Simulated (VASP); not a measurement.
# NbN (R-3m) in VASP: a series of runs, part 2 of 2

VASP 6.6.1.

### 3 Electric field gradients, LDA (equal xy, yz and zx shear strains of -1 %)

Input file INCAR:

```
  ALGO = Normal
  EDIFF = 1E-8
  ENCUT = 520
  GGA_COMPAT = F
  ISIF = 2
  ISMEAR = -1
  LASPH = T
  LCHARG = F
  LEFG = T
  LREAL = F
  LWAVE = F
  NBANDS = 16
  NELM = 120
  PREC = Accurate
  SIGMA = 0.08
```

Input file KPOINTS:

```
k-points
0
Gamma
  13 13 13
```

Input file POSCAR:

```
NbN
1.0
   -0.0219450000      2.1835275000      2.1835275000
    2.1835275000     -0.0219450000      2.1835275000
    2.1835275000      2.1835275000     -0.0219450000
Nb N
1 1
Direct
    0.5000000000      0.5000000000      0.5000000000
    0.0000000000      0.0000000000      0.0000000000
```

Potentials or basis: VASP PAW LDA potentials, release 64 (Nb_sv, N).

Started as:

```console
cat potpaw_LDA.64/Nb_sv/POTCAR potpaw_LDA.64/N/POTCAR > POTCAR
mpirun -np 1 vasp_std > vasp.out
```

OUTCAR:

```text
EDIFF = 1E-8
   ENCUT = 520
   ISIF = 2
   ISMEAR = -1
   LASPH = T
   LREAL = F
   NELM = 120
   PREC = Accurate

 ion  position               nearest neighbor table
   1  0.500  0.500  0.500-   2 2.19   2 2.19   2 2.19   2 2.19   2 2.19   2 2.19
   2  0.000  0.000  0.000-   1 2.19   1 2.19   1 2.19   1 2.19   1 2.19   1 2.19

  LATTYP: Found a trigonal (rhomboedric) cell.
 ALAT       =     3.0880521805
 COS(alpha) =     0.4899250057

  Lattice vectors:

 A1 = (  -0.0219450000,   2.1835275000,   2.1835275000)
 A2 = (   2.1835275000,  -0.0219450000,   2.1835275000)
 A3 = (   2.1835275000,   2.1835275000,  -0.0219450000)

Analysis of symmetry for initial positions (statically):
=====================================================================
 Subroutine PRICEL returns:
 Original cell was already a primitive cell.

 Routine SETGRP: Setting up the symmetry group for a
 trigonal (rhombohedral) supercell.

 Subroutine GETGRP returns: Found 12 space group operations
 (whereof 12 operations were pure point group operations)
 out of a pool of 12 trial point group operations.

The static configuration has the point symmetry D_3d.

Analysis of symmetry for dynamics (positions and initial velocities):
=====================================================================
 Subroutine PRICEL returns:
 Original cell was already a primitive cell.

 Routine SETGRP: Setting up the symmetry group for a
 trigonal (rhombohedral) supercell.

 Subroutine GETGRP returns: Found 12 space group operations
 (whereof 12 operations were pure point group operations)
 out of a pool of 12 trial point group operations.

The dynamic configuration has the point symmetry D_3d.

 Subroutine INISYM returns: Found 12 space group operations
 (whereof 12 operations are pure point group operations),
 and found     1 'primitive' translations

----------------------------------------------------------------------------------------

                                     Primitive cell

  volume of cell :      21.1351

  direct lattice vectors                    reciprocal lattice vectors
    -0.021945000  2.183527500  2.183527500    -0.225563795  0.227853783  0.227853783
     2.183527500 -0.021945000  2.183527500     0.227853783 -0.225563795  0.227853783
     2.183527500  2.183527500 -0.021945000     0.227853783  0.227853783 -0.225563795

  length of vectors
     3.088052181  3.088052181  3.088052181     0.393336648  0.393336648  0.393336648

  position of ions in fractional coordinates (direct lattice)
     0.500000000  0.500000000  0.500000000
     0.000000000  0.000000000  0.000000000

  ion indices of the primitive-cell ions
   primitive index   ion index
                 1           1
                 2           2

----------------------------------------------------------------------------------------

 KPOINTS: k-points

Automatic generation of k-mesh.
 Grid dimensions read from file:
 generate k-points for:   13   13   13

 Generating k-lattice:
[... 63 lines left out ...]
   LREAL  =      F    real-space projection
   EDIFFG = 0.1E-06   stopping-criterion for IOM
   NSW    =      0    number of steps for IOM
   IBRION =     -1    ionic relax: 0-MD 1-quasi-New 2-CG
   NFREE  =      0    steps in history (QN), initial steepest desc. (CG)
   ISIF   =      2    stress and relaxation
   ISYM   =      2    0-nonsym 1-usesym 2-fastsym
   POTIM  = 0.5000    time-step for ionic-motion
   TEBEG  =    0.0;   TEEND  =   0.0 temperature during run
   PSTRESS=    0.0 pullay stress
   NELECT =      18.0000    total number of electrons
   NUPDOWN=      -1.0000    fix difference up-down
   EMIN   =  10.00;   EMAX   =-10.00  energy-range for DOS
   EFERMI =   0.00;   METHOD = LEGACY
   ISMEAR =    -1;   SIGMA  =   0.08  broadening in eV -4-tet -1-fermi 0-gaus
   EFERMI_NEDOS =   21; number of points for ismear=-14 and -15
   IALGO  =     38    algorithm
   IMIX   =      4    mixing-type and parameters
     AMIX     =   0.40;   BMIX     =  1.00
     AMIX_MAG =   1.60;   BMIX_MAG =  1.00
  volume/ion in A,a.u.               =      10.57        71.31
  Fermi-wavevector in a.u.,A,eV,Ry     =   1.551783  2.932445 32.763242  2.408030
  Thomas-Fermi vector in A             =   2.656253
   LORBIT       =      0    0 simple, 1 ext, 2 COOP (PROOUT), +10 PAW based schemes
   GGA     = CA    functional components
   LHFCALC =     F    Hartree Fock is set to
   AEXX    =    0.0000 exact exchange contribution
   IVDW    =     0    specifies the selected vdW correction
   LEPSILON=     F    determine dielectric tensor
   LRPA    =     F    only Hartree local field effects (RPA)
 non-spin polarized calculation
  energy-cutoff  :      520.00
  volume of cell :       21.14
 maximum number of plane-waves:       579
   NGX = 11   NGY = 11   NGZ = 11

 number of electron      18.0000003 magnetization

 Free energy of the ion-electron system (eV)
  ---------------------------------------------------
  ext. energy  EPLUGINS =         0.00000000
  ---------------------------------------------------
  free energy    TOTEN  =       -22.84378035 eV

  energy without entropy =      -22.82624547  energy(sigma->0) =      -22.83501291

 E-fermi :  13.8365     XC(G=0): -13.6543

 val. band max:       13.8155236066   @ k =   0.3846   0.3077   0.3077
 cond. band min:      13.8636269926   @ k =  -0.3077   0.3077   0.0000
 fundamental gap:      0.0481033860
 Fermi energy:        13.8365143470

 k-point     1 :       0.0000    0.0000    0.0000
  band No.  band energies     occupation
      1     -42.2332      2.00000
      2     -18.0570      2.00000
      3     -18.0570      2.00000
      4     -18.0223      2.00000
      5      -3.5790      2.00000
      6      10.4799      2.00000
[... 433 lines left out ...]
      3     -18.2564      2.00000
      4     -18.1899      2.00000
      5      -1.5452      2.00000
      6       5.5510      2.00000
[... 8 lines left out ...]
     15      25.8971      0.00000
     16      27.4234      0.00000

 [... further k-points ...]
[... 5 lines left out ...]
  --------------------------------------------------------------------------------------
  -------------------------------------------------------------------------------------
  Total       -0.9993552     -0.9993552     -0.9993552      0.1280014      0.1280014      0.1280014
  in kB      -75.7576286    -75.7576286    -75.7576286      9.7033405      9.7033405      9.7033405
  external PRESSURE =     -75.7576286 kB  Pullay stress =       0.0000000 kB

 VOLUME and BASIS-vectors are now :
 -----------------------------------------------------------------------------
  energy-cutoff  :      520.00
  volume of cell :       21.14
      direct lattice vectors                 reciprocal lattice vectors
    -0.021945000  2.183527500  2.183527500    -0.225563795  0.227853783  0.227853783
     2.183527500 -0.021945000  2.183527500     0.227853783 -0.225563795  0.227853783
     2.183527500  2.183527500 -0.021945000     0.227853783  0.227853783 -0.225563795

 POSITION                                       TOTAL-FORCE (eV/Angst)
 -----------------------------------------------------------------------------------
      2.17256      2.17256      2.17256        -0.000000      0.000000      0.000000
      0.00000      0.00000      0.00000         0.000000     -0.000000     -0.000000
 -----------------------------------------------------------------------------------
    total drift:                                0.000000     -0.000000      0.000000

  FREE ENERGIE OF THE ION-ELECTRON SYSTEM (eV)
  ---------------------------------------------------
  free  energy   TOTEN  =       -22.8437803460 eV

  energy  without entropy=      -22.8262454747  energy(sigma->0) =      -22.83501291

 Electric field gradients (V/A^2)
---------------------------------------------------------------------
 ion       V_xx      V_yy      V_zz      V_xy      V_xz      V_yz
---------------------------------------------------------------------
   1       0.000     0.000    -0.000    -0.051    -0.051    -0.051
   2      -0.000    -0.000    -0.000    -0.378    -0.378    -0.378
---------------------------------------------------------------------

 Electric field gradients after diagonalization (V/A^2)
 (convention: |V_zz| > |V_xx| > |V_yy|)
----------------------------------------------------------------------
 ion       V_xx      V_yy      V_zz     asymmetry (V_yy - V_xx)/ V_zz
----------------------------------------------------------------------
   1       0.051     0.051    -0.103       0.000
   2       0.378     0.378    -0.757       0.000
----------------------------------------------------------------------

           NMR quadrupolar parameters

 Cq : quadrupolar parameter    Cq=e*Q*V_zz/h
 eta: asymmetry parameters     (V_yy - V_xx)/ V_zz
 Q  : nuclear electric quadrupole moment in mb (millibarn)
----------------------------------------------------------------------
 ion       Cq(MHz)       eta       Q (mb)
----------------------------------------------------------------------
   1      -0.000       0.000       1.000
   2      -0.002       0.000       1.000
----------------------------------------------------------------------
```

OSZICAR:

```text
N       E                     dE             d eps       ncg     rms          rms(c)
DAV:   1     0.153698026626E+03    0.15370E+03   -0.10078E+04  7432   0.120E+03
DAV:   2    -0.167462130962E+02   -0.17044E+03   -0.16286E+03  9056   0.415E+02
DAV:   3    -0.261583239123E+02   -0.94121E+01   -0.92815E+01 13576   0.806E+01
DAV:   4    -0.262714433278E+02   -0.11312E+00   -0.11286E+00  8600   0.769E+00
DAV:   5    -0.262746999002E+02   -0.32566E-02   -0.32564E-02 11168   0.137E+00    0.127E+01
DAV:   6    -0.230706182763E+02    0.32041E+01   -0.92314E+00 11512   0.320E+01    0.480E+00
DAV:   7    -0.228744493057E+02    0.19617E+00   -0.63477E-01 10208   0.789E+00    0.274E+00
DAV:   8    -0.228493824435E+02    0.25067E-01   -0.17781E-01 11728   0.405E+00    0.953E-01
DAV:   9    -0.228442419671E+02    0.51405E-02   -0.25925E-02 11144   0.185E+00    0.435E-01
DAV:  10    -0.228438593596E+02    0.38261E-03   -0.22067E-03 11168   0.533E-01    0.101E-01
DAV:  11    -0.228437828171E+02    0.76542E-04   -0.17790E-04  9712   0.136E-01    0.319E-02
DAV:  12    -0.228437804998E+02    0.23174E-05   -0.10965E-05  9704   0.306E-02    0.624E-03
DAV:  13    -0.228437803532E+02    0.14659E-06   -0.16026E-06 11280   0.143E-02    0.270E-03
DAV:  14    -0.228437803489E+02    0.42335E-08   -0.13608E-07  9296   0.433E-03    0.510E-04
DAV:  15    -0.228437803460E+02    0.28922E-08   -0.11915E-08  6728   0.171E-03
   1 F= -.22843780E+02 E0= -.22835013E+02  d E =-.175349E-01
```

stdout:

```text
POSCAR found type information on POSCAR NbN
 POSCAR found :  2 types and       2 ions
 scaLAPACK will be used
 LDA part: xc-table for (Slater(with rela. corr.)+CA(PZ))
 , standard interpolation
 POSCAR, INCAR and KPOINTS ok, starting setup
 FFT: planning ... GRIDC
 FFT: planning ... GRID_SOFT
 FFT: planning ... GRID
 WAVECAR not read
 entering main loop
ion   1

ion   2
```

It took 1.7 min on 1 thread of Intel Xeon 8259CL, shared host; peak memory 0.19 GiB.

Results:

| Item | Value |
| --- | --- |
| Free energy | -22.8438 eV |
| Pressure | -7.6 GPa |
| Band gap on the k mesh | zero (bands 9 and 10 overlap by 3.61 eV) |
| Largest electric field gradient by atom | Nb -0.1; N -0.8 V/Å² |

Stress tensor (GPa, compression positive):
```
-7.58  0.97  0.97
 0.97 -7.58  0.97
 0.97  0.97 -7.58
```

Electric field gradients, principal values (V/Å²):
| atom | least | middle | greatest (by size) |
| --- | --- | --- | --- |
| 1 Nb | 0.051 | 0.051 | -0.103 |
| 2 N | 0.378 | 0.378 | -0.757 |

Caveat: the cell differs from its parent crystal (equal xy, yz and zx shear strains of -1 %); the cell stands under tension; without QUAD_EFG the Cq values of the log hold for a quadrupole moment of 1 mb, not for the nuclei.

The gap in the log of VASP goes by the Fermi energy; the results here count the filled bands.